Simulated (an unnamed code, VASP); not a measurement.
# In4TeS: VASP beside the unnamed code

File INCAR:

```
PREC = Accurate
ENCUT = 520
EDIFF = 1E-6
ISMEAR = 0
SIGMA = 0.1
LREAL = False
LASPH = True
NELM = 80
ALGO = Normal
ISIF = 2
LWAVE = False
LCHARG = False
GGA = PE
NBANDS = 41
```

The input KPOINTS:

```
regular mesh
0
Gamma
  4 4 4
```

POSCAR

```
In4TeS
1.0
    4.6768800300     -4.7173003600      0.0000000000
    4.6768800300      4.7173003600      0.0000000000
    0.0000000000      0.0000000000      4.1856244400
In Te S
4 1 1
Direct
    0.7958980100      0.2041019900      0.5000000000
    0.3072359900      0.3072359900      0.0000000000
    0.6927640100      0.6927640100      0.0000000000
    0.2041019900      0.7958980100      0.5000000000
    0.5000000000      0.5000000000      0.5000000000
    0.0000000000      0.0000000000      0.0000000000
```

Input for the unnamed code:

```yaml
crystal:
  lattice:
    - [4.67688003, -4.71730036, 0.0]
    - [4.67688003, 4.71730036, 0.0]
    - [0.0, 0.0, 4.18562444]
  atoms:
    - { symbol: In, position: [0.79589801, 0.20410199, 0.5] }
    - { symbol: In, position: [0.30723599, 0.30723599, 0.0] }
    - { symbol: In, position: [0.69276401, 0.69276401, 0.0] }
    - { symbol: In, position: [0.20410199, 0.79589801, 0.5] }
    - { symbol: Te, position: [0.5, 0.5, 0.5] }
    - { symbol: S, position: [0.0, 0.0, 0.0] }
basis:
  ecutwfc: 420
kpoints:
  mp_grid: { grid: [4, 4, 4] }
hamiltonian:
  xc: pbe
scf:
  occupations: { method: gaussian, width: 0.1 }
  lower_state_search: "off"
output:
  forces: true
  stress: true
  eigenvalues: true
```

Change from the starting cell: species swapped into the CaPbI4 type (Cmmm, No. 65).

Alike in both runs: task single point; functional PBE; k mesh 4 × 4 × 4; occupations gaussian, width 0.1 eV; no spin polarisation.

|  | VASP | unnamed code |
| --- | --- | --- |
| version | VASP 6.6.1 | unnamed code |
| potentials or method | VASP PAW PBE potentials, release 64 (In_d, Te, S) | scalar-relativistic, plane waves, PAW |
| plane-wave cutoff (eV) | 520 | 420 |
| valence electrons in the cell | 64 | 74 |

```tsv
	VASP	unnamed code	unnamed code less VASP
gap on the k mesh at the Fermi level (eV)	none	none	-
pressure (GPa)	7.5	7.5	+0.04
traceless stress, the component that is largest in VASP (GPa)	1.26	1.26	-0.006
rms of the force components (eV/Å)	0.914	0.914	-0.0009
```

Atom by atom the forces differ by 0.001 eV/Å (rms over components). A gap of «none» marks a metal or a gap that the smearing closes. The functional is the same, so the differences come from potentials, cutoffs and numerics. VASP's potentials hold 64 valence electrons a cell and the unnamed code's 74, so a difference there can come from the potentials and not from the codes.

The k mesh is coarse, so the values compare programs but aren't converged. Spin-orbit coupling is off throughout.

How long it took:

- unnamed code: 22 s of wall time on 1 thread of an Intel Xeon at 2.5 GHz (Skylake/Cascade Lake), started by `dft run input.yaml --threads 1 --pin off --max-ram 2560MiB --backend cpu --events-out ev --progress --plain --runs-dir out`.

Each time is that of a single run on a shared host, so it is rough. A time includes anything else that the run computed. The unnamed code was a development build. These times show the scale of the cost.
